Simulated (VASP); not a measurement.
**BeS2: relaxation of cell and atoms with PBE**

BeS2:

```xyz
3
Lattice="3.7071 0.0000 0.0000 0.0000 3.7071 0.0000 0.0000 0.0000 4.4458" Properties=species:S:1:pos:R:3 pbc="T T T"
Be    0.0000    0.0000    0.6107
S     1.8536    0.0000    3.4890
S     0.0000    1.8536    3.4890
```

The cell was generated, and may not be a known phase.

```
Program                : VASP 6.6.1
Task                   : relaxation of cell and atoms
Functional             : PBE
Potentials or basis    : VASP PAW PBE potentials, release 64 (Be, S)
Cutoff                 : 600 eV
k mesh                 : 5 × 5 × 5
Occupations            : gaussian, width 0.2 eV
Spin                   : no spin polarisation
Dipole correction      : no
Further INCAR settings : ALGO = Normal; EDIFF = 1e-07; IBRION = 2; EDIFFG = -0.08; NSW = 36; ISIF = 3
```

```json
{"Relaxed volume": "21.98 Å³/atom", "Relaxed cell": "a = 3.952 Å, b = 3.952 Å, c = 4.220 Å, α = 90.00°, β = 90.00°, γ = 90.00°", "Space group after relaxing (to 0.1 Å)": "P4mm (No. 99)", "Energy gained by relaxing": "462.0 meV/atom", "Ionic steps": "17", "Pressure after relaxing": "0.2 GPa", "Largest force after relaxing": "0.018 eV/Å", "Band gap on the k mesh": "zero (bands 7 and 8 overlap by 2.04 eV)"}
```

Forces on the atoms (eV/Å):
```
Be   0.000  0.000  0.018
S    0.000  0.000 -0.009
S    0.000  0.000 -0.009
```

Stress tensor (GPa, compression positive):
```
0.13 0.00 0.00
0.00 0.13 0.00
0.00 0.00 0.27
```

The path:
```
step  energy change (eV)  largest force (eV/Å)  pressure (GPa)  volume (Å³)
   1              0.0000                1.9703           -5.14        61.10
   2             -0.6938                1.4343           -0.93        55.35
   3             -1.0013                0.5916            5.00        50.83
   4             -0.4169                1.5041           24.36        41.88
   5             -1.0257                0.2608            6.80        49.13
   6             -1.1825                0.4577           -0.13        52.82
   7             -1.1955                0.4352            1.28        51.99
   8             -1.2294                0.4722            0.55        53.39
   9             -1.3016                0.4564           -1.21        57.70
  10             -1.3267                0.1987           -3.07        66.86
  11             -1.3366                0.2827           -2.50        63.56
  12             -1.3578                0.1615           -1.70        63.79
  13             -1.3778                0.0904            0.01        64.22
  14             -1.3781                0.1291            0.28        64.28
  15             -1.3793                0.1189            0.27        64.45
  16             -1.3824                0.0873            0.24        64.94
  17             -1.3861                0.0184            0.18        65.93
```

Final structure:
```yaml
crystal:
  lattice:
    - [3.95247, 0.00000, 0.00000]
    - [0.00000, 3.95247, 0.00000]
    - [0.00000, 0.00000, 4.22016]
  atoms:
    - { symbol: Be, position: [0.00000, 0.00000, 0.00773] }
    - { symbol: S, position: [0.50000, 0.00000, 0.84961] }
    - { symbol: S, position: [0.00000, 0.50000, 0.84961] }
```

Levels at points of the mesh, in eV from the Fermi level:
```
           k point  band 4  band 5  band 6  band 7  band 8  band 9  band 10  band 11
(0.00, 0.00, 0.00)   -5.38   -3.32    0.06    0.74    0.74    2.14     2.29     7.57
```

It took 4.2 min on 1 thread of Intel(R) Xeon(R) Processor (Emerald Rapids), with other jobs on the host, peak memory 0.18 GiB.
